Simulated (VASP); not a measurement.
SbP, 2 atoms in the cell. The cell holds a slab with vacuum, 2 atoms: a = 3.715 Å, b = 3.715 Å, c = 26.490 Å, α = 90.00°, β = 90.00°, γ = 120.00°. 

- Program: VASP 6.6.1
- Task: G0W0 quasiparticle levels
- Functional: LDA
- Potentials or basis: VASP PAW LDA potentials, release 64 (P_GW, Sb_d_GW)
- Cutoff: 500 eV
- k mesh: 6 × 6 × 1
- Occupations: gaussian, width 0.01 eV
- Spin: no spin polarisation
- Dipole correction: no
- GW scheme: G0W0
- GW iterations: 1
- Cutoff of the response function: 60
- Frequency points: 48
- Empty bands: 41
- Further INCAR settings: ALGO = EVGW0; EDIFF = 1e-08; NBANDS = 51

Potentials or basis: VASP PAW LDA potentials, release 64 (P_GW, Sb_d_GW).

Command:

```console
$ cat potpaw_LDA.64/P_GW/POTCAR potpaw_LDA.64/Sb_d_GW/POTCAR > POTCAR
$ cp INCAR.step1 INCAR
$ mpirun -np 1 vasp_std > vasp.out
$ cp INCAR.step2 INCAR
$ mpirun -np 1 vasp_std > vasp.out
$ cp INCAR.step3 INCAR
$ mpirun -np 1 vasp_std > vasp.out
```

Hardware: 1 thread of Intel(R) Xeon(R) 6975P-C (Granite Rapids), with other jobs on the host.

How long does it take, and how much memory?

It took 99 min on 1 thread of Intel(R) Xeon(R) 6975P-C (Granite Rapids) (shared host), peak memory 11 GiB. Counts: k points 7.
